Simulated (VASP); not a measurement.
Input of a VASP 6.6.1 run:

File INCAR:

```
  PREC = Accurate
  ENCUT = 520
  EDIFF = 1E-6
  ISMEAR = 0
  SIGMA = 0.01
  LREAL = Auto
  LASPH = T
  NELM = 80
  ALGO = Normal
  ISIF = 2
  LWAVE = F
  LCHARG = F
  GGA = PE
  NBANDS = 104
```

KPOINTS

```
Automatic mesh
0
Gamma
  2 2 2
  0.5 0.5 0.5
```

POSCAR

```
Ga2O3
1.0
    0.0000000000      6.1665861508      0.0000000000
    6.2270969294      1.5416465377      0.0062237302
    1.3979837218      3.0832930754     -5.7089372605
Ga O
8 12
Direct
    0.6721631939      0.6829939244      0.3141766500
    0.1721631939      0.6829939244      0.3141766500
    0.3278368061      0.3170060756      0.6858233500
    0.8278368061      0.3170060756      0.6858233500
    0.1475992840      0.8201473953      0.7947277344
    0.6475992840      0.8201473953      0.7947277344
    0.8524007160      0.1798526047      0.2052722656
    0.3524007160      0.1798526047      0.2052722656
    0.6196680800      0.0079505918      0.2566885440
    0.1196680800      0.0079505918      0.2566885440
    0.3803319200      0.9920494082      0.7433114560
    0.8803319200      0.9920494082      0.7433114560
    0.3046805201      0.6526094316      0.5643342441
    0.8046805201      0.6526094316      0.5643342441
    0.6953194799      0.3473905684      0.4356657559
    0.1953194799      0.3473905684      0.4356657559
    0.4728463940      0.3270182639      0.8907980800
    0.9728463940      0.3270182639      0.8907980800
    0.5271536060      0.6729817361      0.1092019200
    0.0271536060      0.6729817361      0.1092019200
```

Potentials or basis: VASP PAW PBE potentials, release 64 (Ga_d, O).

The run is started by

```console
$ cat potpaw_PBE.64/Ga_d/POTCAR potpaw_PBE.64/O/POTCAR > POTCAR
$ mpirun -np 1 vasp_std > vasp.out
```

Question: What does it give for the band gap on the k mesh?

Answer: 3.29 eV.

Question: What does it give for the largest force?

Answer: 0.026 eV/Å.

Forces on the atoms (eV/Å):
```
Ga   0.012  0.000  0.000
Ga   0.012  0.000  0.000
Ga  -0.012  0.000  0.000
Ga  -0.012  0.000  0.000
Ga  -0.002 -0.001 -0.007
Ga  -0.002 -0.001 -0.007
Ga   0.002  0.001  0.007
Ga   0.002  0.001  0.007
O   -0.003 -0.001 -0.008
O   -0.003 -0.001 -0.008
O    0.003  0.001  0.008
O    0.003  0.001  0.008
O    0.009  0.004  0.004
O    0.009  0.004  0.004
O   -0.009 -0.004 -0.004
O   -0.009 -0.004 -0.004
O    0.019  0.002 -0.017
O    0.019  0.002 -0.017
O   -0.019 -0.002  0.017
O   -0.019 -0.002  0.017
```

Caveat: the k points lie up to 0.58 Å⁻¹ apart; a shifted mesh leaves out Γ, where band edges can lie. A k mesh can miss the band edges.

Time and hardware: the PBE single point behind this (20 atoms in its input) needed 5.2 min of wall time on one MPI rank of Intel Xeon 8481C. The host was shared with other jobs, which can slow a run.
